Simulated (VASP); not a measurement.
# Be2CdO3 (P-4m2) in VASP: single point with PBE

Aim: the single point of Be2CdO3 with PBE.

All numbers are computed with VASP 6.6.1; they aren't measurements. Logs are shortened: lines on timing, memory, paths and dates and some standing lists are left out, and cuts for length are marked.

## Step 1: The cell of the first run

It takes space group P-4m2 (No. 115, tetragonal). The conventional cell has a = 3.745 Å, b = 3.745 Å, c = 5.333 Å, α = 90.00°, β = 90.00°, γ = 90.00°. Within 3.0 Å of Be (site symmetry 2mm) lie 2 Cd at 2.24 Å and 6 O at 2.24 to 2.36 Å. Cd (site symmetry -4m2) has 4 Be at 2.24 Å and 6 O at 2.65 to 2.67 Å within 3.0 Å. O (site symmetry -4m2) has 4 Be at 2.36 Å and 6 O at 2.65 to 2.67 Å within 3.1 Å. O (site symmetry -4m2) has 4 Be at 2.36 Å and 4 O at 2.65 Å and 2 Cd at 2.67 Å within 3.1 Å. Within 3.0 Å of O (site symmetry -4m2) lie 4 Be at 2.24 Å and 4 Cd at 2.65 Å and 2 O at 2.67 Å.

The cell was generated, and may not be a known phase.

## Step 2: Single point, PBE

INCAR

```
PREC = Accurate
ENCUT = 600
EDIFF = 1E-6
ISMEAR = 0
SIGMA = 0.1
LREAL = False
LASPH = True
NELM = 120
ALGO = Normal
ISIF = 2
LWAVE = False
LCHARG = True
GGA = PE
LELF = True
LVHAR = True
NBANDS = 26
GGA_COMPAT = False
```

KPOINTS

```
regular mesh
0
Gamma
  4 4 4
```

POSCAR

```
Be2CdO3
1.0
    3.7445635800      0.0000000000      0.0000000000
    0.0000000000      3.7445635800      0.0000000000
    0.0000000000      0.0000000000      5.3325372700
Be Cd O
2 1 3
Direct
    0.0000000000      0.5000000000      0.2679100000
    0.5000000000      0.0000000000      0.7320900000
    0.0000000000      0.0000000000      0.5000000000
    0.5000000000      0.5000000000      0.0000000000
    0.0000000000      0.0000000000      0.0000000000
    0.5000000000      0.5000000000      0.5000000000
```

Potentials or basis: VASP PAW PBE potentials, release 64 (Be, Cd, O).

Started as:

```bash
$ cat potpaw_PBE.64/Be/POTCAR potpaw_PBE.64/Cd/POTCAR potpaw_PBE.64/O/POTCAR > POTCAR
$ mpirun -np 1 vasp_std > vasp.out
```

OUTCAR:

```text
PREC = Accurate
   ENCUT = 600
   EDIFF = 1E-6
   ISMEAR = 0
   LREAL = False
   LASPH = True
   NELM = 120
   ISIF = 2
   GGA = PE

 ion  position               nearest neighbor table
   1  0.000  0.500  0.268-   3 2.24   3 2.24
   2  0.500  0.000  0.732-   3 2.24   3 2.24
   3  0.000  0.000  0.500-   1 2.24   2 2.24   1 2.24   2 2.24   6 2.65   6 2.65   6 2.65   6 2.65
                             5 2.67   5 2.67
   4  0.500  0.500  0.000-
   5  0.000  0.000  0.000-   3 2.67   3 2.67
   6  0.500  0.500  0.500-   3 2.65   3 2.65   3 2.65   3 2.65

  LATTYP: Found a simple tetragonal cell.
 ALAT       =     3.7445635800
 C/A-ratio  =     1.4240744365

  Lattice vectors:

 A1 = (   3.7445635800,   0.0000000000,   0.0000000000)
 A2 = (   0.0000000000,   3.7445635800,   0.0000000000)
 A3 = (   0.0000000000,   0.0000000000,   5.3325372700)

Analysis of symmetry for initial positions (statically):
=====================================================================
 Subroutine PRICEL returns:
 Original cell was already a primitive cell.

 Routine SETGRP: Setting up the symmetry group for a
 simple tetragonal supercell.

 Subroutine GETGRP returns: Found  8 space group operations
 (whereof  8 operations were pure point group operations)
 out of a pool of 16 trial point group operations.

The static configuration has the point symmetry D_2d.

Analysis of symmetry for dynamics (positions and initial velocities):
=====================================================================
 Subroutine PRICEL returns:
 Original cell was already a primitive cell.

 Routine SETGRP: Setting up the symmetry group for a
 simple tetragonal supercell.

 Subroutine GETGRP returns: Found  8 space group operations
 (whereof  8 operations were pure point group operations)
 out of a pool of 16 trial point group operations.

The dynamic configuration has the point symmetry D_2d.

 Subroutine INISYM returns: Found  8 space group operations
 (whereof  8 operations are pure point group operations),
 and found     1 'primitive' translations

----------------------------------------------------------------------------------------

                                     Primitive cell

  volume of cell :      74.7715

  direct lattice vectors                    reciprocal lattice vectors
     3.744563580  0.000000000  0.000000000     0.267053818  0.000000000  0.000000000
     0.000000000  3.744563580  0.000000000     0.000000000  0.267053818  0.000000000
     0.000000000  0.000000000  5.332537270     0.000000000  0.000000000  0.187527991

  length of vectors
     3.744563580  3.744563580  5.332537270     0.267053818  0.267053818  0.187527991

  position of ions in fractional coordinates (direct lattice)
     0.000000000  0.500000000  0.267910000
     0.500000000  0.000000000  0.732090000
     0.000000000  0.000000000  0.500000000
     0.500000000  0.500000000  0.000000000
     0.000000000  0.000000000  0.000000000
     0.500000000  0.500000000  0.500000000

  ion indices of the primitive-cell ions
   primitive index   ion index
                 1           1
                 2           2
                 3           3
                 4           4
                 5           5
                 6           6

----------------------------------------------------------------------------------------

 KPOINTS: regular mesh

Automatic generation of k-mesh.
 Grid dimensions read from file:
 generate k-points for:    4    4    4

 Generating k-lattice:

  Cartesian coordinates                     Fractional coordinates (reciprocal lattice)
     0.066763454  0.000000000  0.000000000     0.250000000  0.000000000  0.000000000
     0.000000000  0.066763454  0.000000000     0.000000000  0.250000000  0.000000000
     0.000000000  0.000000000  0.046881998     0.000000000  0.000000000  0.250000000

  Length of vectors
     0.066763454  0.066763454  0.046881998

  Shift w.r.t. Gamma in fractional coordinates (k-lattice)
     0.000000000  0.000000000  0.000000000

 Subroutine IBZKPT returns following result:
 ===========================================

 Found     18 irreducible k-points:

 Following reciprocal coordinates:
            Coordinates               Weight
  0.000000  0.000000  0.000000      1.000000
  0.250000  0.000000  0.000000      4.000000
  0.500000  0.000000  0.000000      2.000000
  0.250000  0.250000  0.000000      4.000000
  0.500000  0.250000  0.000000      4.000000
  0.500000  0.500000  0.000000      1.000000
[... 10 lines left out ...]
  0.500000  0.250000  0.500000      4.000000
  0.500000  0.500000  0.500000      1.000000
   k-points           NKPTS =     18   k-points in BZ     NKDIM =     18   number of bands    NBANDS=     26
   number of dos      NEDOS =    301   number of ions     NIONS =      6
   total plane-waves  NPLWV =  43200
   dimension x,y,z NGX =    30 NGY =   30 NGZ =   48
   dimension x,y,z NGXF=    60 NGYF=   60 NGZF=   96
   ions per type =               2   1   3
   NGX,Y,Z   is equivalent  to a cutoff of  13.32, 13.32, 14.96 a.u.
   NGXF,Y,Z  is equivalent  to a cutoff of  26.64, 26.64, 29.93 a.u.
 SYSTEM =  unknown system
   PREC   = accura    normal or accurate (medium, high low for compatibility)
   ISTART =      0    job   : 0-new  1-cont  2-samecut
   ICHARG =      2    charge: 1-file 2-atom 10-const
   ISPIN  =      1    spin polarized calculation?
   LNONCOLLINEAR =      F non collinear calculations
   LSORBIT =      F    spin-orbit coupling
   LASPH  =      T    aspherical Exc in radial PAW
   ENCUT  =  600.0 eV  44.10 Ry    6.64 a.u.   7.48  7.48 10.65*2*pi/ulx,y,z
   NELM   =    120;   NELMIN=  2; NELMDL= -5     # of ELM steps
   EDIFF  = 0.1E-05   stopping-criterion for ELM
   LREAL  =      F    real-space projection
   EDIFFG = 0.1E-04   stopping-criterion for IOM
   NSW    =      0    number of steps for IOM
   IBRION =     -1    ionic relax: 0-MD 1-quasi-New 2-CG
   NFREE  =      0    steps in history (QN), initial steepest desc. (CG)
   ISIF   =      2    stress and relaxation
   ISYM   =      2    0-nonsym 1-usesym 2-fastsym
   POTIM  = 0.5000    time-step for ionic-motion
   TEBEG  =    0.0;   TEEND  =   0.0 temperature during run
   PSTRESS=    0.0 pullay stress
   NELECT =      34.0000    total number of electrons
   NUPDOWN=      -1.0000    fix difference up-down
   EMIN   =  10.00;   EMAX   =-10.00  energy-range for DOS
   EFERMI =   0.00;   METHOD = LEGACY
   ISMEAR =     0;   SIGMA  =   0.10  broadening in eV -4-tet -1-fermi 0-gaus
   EFERMI_NEDOS =   21; number of points for ismear=-14 and -15
   IALGO  =     38    algorithm
   IMIX   =      4    mixing-type and parameters
     AMIX     =   0.40;   BMIX     =  1.00
     AMIX_MAG =   1.60;   BMIX_MAG =  1.00
  volume/ion in A,a.u.               =      12.46        84.10
  Fermi-wavevector in a.u.,A,eV,Ry     =   1.258894  2.378964 21.562692  1.584813
  Thomas-Fermi vector in A             =   2.392481
   LORBIT       =      0    0 simple, 1 ext, 2 COOP (PROOUT), +10 PAW based schemes
   GGA     = PE    functional components
   LHFCALC =     F    Hartree Fock is set to
   AEXX    =    0.0000 exact exchange contribution
   IVDW    =     0    specifies the selected vdW correction
   LEPSILON=     F    determine dielectric tensor
   LRPA    =     F    only Hartree local field effects (RPA)
 non-spin polarized calculation
 Gauss-broadening in eV      SIGMA  =   0.10
  energy-cutoff  :      600.00
  volume of cell :       74.77
 maximum number of plane-waves:      2526
 NGX is ok and might be reduce to    30

 number of electron      34.0000004 magnetization

 Free energy of the ion-electron system (eV)
  ---------------------------------------------------
  ext. energy  EPLUGINS =         0.00000000
  ---------------------------------------------------
  free energy    TOTEN  =       -21.55488749 eV

  energy without entropy =      -21.52383039  energy(sigma->0) =      -21.53935894

 E-fermi :   1.7159     XC(G=0): -10.0583

 val. band max:        1.7130444798   @ k =   0.5000   0.2500   0.0000
 cond. band min:       1.7473271858   @ k =   0.0000   0.0000   0.0000
 fundamental gap:      0.0342827060
 Fermi energy:         1.7159175719

 k-point     1 :       0.0000    0.0000    0.0000
  band No.  band energies     occupation
      1     -16.0547      2.00000
      2     -15.1814      2.00000
      3     -13.5779      2.00000
      4      -7.9839      2.00000
      5      -7.5634      2.00000
      6      -7.5634      2.00000
[... 18 lines left out ...]
     25       8.7974      0.00000
     26       9.1308      0.00000

 k-point     2 :       0.2500    0.0000    0.0000
  band No.  band energies     occupation
      1     -15.9443      2.00000
      2     -15.0493      2.00000
      3     -13.7462      2.00000
      4      -7.9281      2.00000
      5      -7.6243      2.00000
      6      -7.5546      2.00000
[... 18 lines left out ...]
     25       9.0172      0.00000
     26      10.4953      0.00000

 k-point     3 :       0.5000    0.0000    0.0000
  band No.  band energies     occupation
      1     -15.8259      2.00000
      2     -14.8710      2.00000
      3     -13.9662      2.00000
      4      -7.9465      2.00000
      5      -7.6900      2.00000
      6      -7.6086      2.00000
[... 18 lines left out ...]
     25       9.3539      0.00000
     26      12.4036      0.00000

 k-point     4 :       0.2500    0.2500    0.0000
  band No.  band energies     occupation
      1     -15.8810      2.00000
      2     -14.9529      2.00000
      3     -13.8259      2.00000
      4      -7.7931      2.00000
      5      -7.6207      2.00000
      6      -7.6016      2.00000
[... 18 lines left out ...]
     25       9.7475      0.00000
     26      11.3345      0.00000

 k-point     5 :       0.5000    0.2500    0.0000
  band No.  band energies     occupation
      1     -15.8162      2.00000
      2     -14.8353      2.00000
      3     -13.9283      2.00000
      4      -7.7190      2.00000
      5      -7.6720      2.00000
      6      -7.5645      2.00000
[... 18 lines left out ...]
     25      10.0691      0.00000
     26      11.2100      0.00000

 k-point     6 :       0.5000    0.5000    0.0000
  band No.  band energies     occupation
      1     -15.8066      2.00000
      2     -14.7990      2.00000
      3     -13.8896      2.00000
      4      -7.6374      2.00000
      5      -7.6374      2.00000
      6      -7.4596      2.00000
[... 253 lines left out ...]
 k-point    15 :       0.5000    0.0000    0.5000
  band No.  band energies     occupation
      1     -15.7685      2.00000
      2     -14.8298      2.00000
      3     -14.0695      2.00000
      4      -7.9474      2.00000
      5      -7.6781      2.00000
      6      -7.6067      2.00000
[... 18 lines left out ...]
     25       9.5680      0.00000
     26      12.6574      0.00000

 k-point    16 :       0.2500    0.2500    0.5000
  band No.  band energies     occupation
      1     -15.8101      2.00000
      2     -14.9601      2.00000
      3     -13.8948      2.00000
      4      -7.7862      2.00000
      5      -7.6434      2.00000
      6      -7.6032      2.00000
[... 18 lines left out ...]
     25       9.5730      0.00000
     26      12.5560      0.00000

 k-point    17 :       0.5000    0.2500    0.5000
  band No.  band energies     occupation
      1     -15.7607      2.00000
      2     -14.7945      2.00000
      3     -14.0282      2.00000
      4      -7.7247      2.00000
      5      -7.6765      2.00000
      6      -7.5785      2.00000
[... 18 lines left out ...]
     25       9.5535      0.00000
     26      11.7880      0.00000

 k-point    18 :       0.5000    0.5000    0.5000
  band No.  band energies     occupation
      1     -15.7530      2.00000
      2     -14.7586      2.00000
      3     -13.9859      2.00000
      4      -7.6595      2.00000
      5      -7.6595      2.00000
      6      -7.4546      2.00000
[... 18 lines left out ...]
     25       9.3740      0.00000
     26      10.8900      0.00000

------------------------ aborting loop because EDIFF is reached ----------------------------------------

  FORCE on cell =-STRESS in cart. coord.  units (eV):
  Direction    XX          YY          ZZ          XY          YZ          ZX
  --------------------------------------------------------------------------------------
  -------------------------------------------------------------------------------------
  Total       -5.0742384     -5.0742384     -6.5024416      0.0000000      0.0000000      0.0000000
  in kB     -108.7289342   -108.7289342   -139.3319523      0.0000000      0.0000000      0.0000000
  external PRESSURE =    -118.9299402 kB  Pullay stress =       0.0000000 kB

 VOLUME and BASIS-vectors are now :
 -----------------------------------------------------------------------------
  energy-cutoff  :      600.00
  volume of cell :       74.77
      direct lattice vectors                 reciprocal lattice vectors
     3.744563580  0.000000000  0.000000000     0.267053818  0.000000000  0.000000000
     0.000000000  3.744563580  0.000000000     0.000000000  0.267053818  0.000000000
     0.000000000  0.000000000  5.332537270     0.000000000  0.000000000  0.187527991

 POSITION                                       TOTAL-FORCE (eV/Angst)
 -----------------------------------------------------------------------------------
      0.00000      1.87228      1.42864        -0.000000      0.000000     -4.525908
      1.87228      0.00000      3.90390         0.000000      0.000000      4.525908
      0.00000      0.00000      2.66627        -0.000000      0.000000      0.000000
      1.87228      1.87228      0.00000        -0.000000     -0.000000      0.000000
      0.00000      0.00000      0.00000        -0.000000      0.000000      0.000000
      1.87228      1.87228      2.66627        -0.000000     -0.000000      0.000000
 -----------------------------------------------------------------------------------
    total drift:                                0.000000      0.000000      0.000000

  FREE ENERGIE OF THE ION-ELECTRON SYSTEM (eV)
  ---------------------------------------------------
  free  energy   TOTEN  =       -21.5548874874 eV

  energy  without entropy=      -21.5238303864  energy(sigma->0) =      -21.53935894
```

It took 57 s on 1 thread of Intel Xeon 8481C, shared host; peak memory 0.21 GiB.

Results:

```yaml
Free_energy: -21.5549 eV
Pressure: -11.9 GPa
Largest_force: 4.526 eV/Å
Band_gap_on_the_k_mesh: zero (bands 17 and 18 overlap by 0.82 eV)
```

Forces on the atoms (eV/Å):
```
Be   0.000  0.000 -4.526
Be   0.000  0.000  4.526
Cd   0.000  0.000  0.000
O    0.000  0.000  0.000
O    0.000  0.000  0.000
O    0.000  0.000  0.000
```

Stress tensor (GPa, compression positive):
```
-10.87   0.00   0.00
  0.00 -10.87   0.00
  0.00   0.00 -13.93
```

Levels at points of the mesh, in eV from the Fermi level:
```tsv
k point	band 13	band 14	band 15	band 16	band 17	band 18	band 19	band 20	band 21	band 22
(0.00, 0.00, 0.00)	-2.32	-2.32	-2.31	-0.07	0.03	0.03	3.82	5.01	5.01	5.16
(0.50, 0.00, 0.00)	-2.44	-1.78	-1.59	-0.96	-0.12	0.45	0.69	3.58	4.21	6.71
(0.50, 0.50, 0.00)	-3.50	-3.32	-2.42	0.03	0.44	0.44	3.49	3.49	4.73	6.18
(0.00, 0.00, 0.50)	-2.56	-2.56	-1.17	-0.65	0.04	0.04	2.17	4.60	4.60	5.53
(0.50, 0.00, 0.50)	-2.13	-1.92	-1.68	-1.65	-1.10	0.52	1.67	2.20	3.82	6.58
(0.50, 0.50, 0.50)	-3.76	-2.74	-1.41	0.44	0.44	0.48	2.46	3.29	3.29	7.28
```

Caveat: the k points lie up to 0.42 Å⁻¹ apart, too coarse for converged energies and pressures of a metal; forces of over 1 eV/Å act on the atoms, so gaps and moduli don't describe the material at rest.

The gap in the log of VASP goes by the Fermi energy; the results here count the filled bands.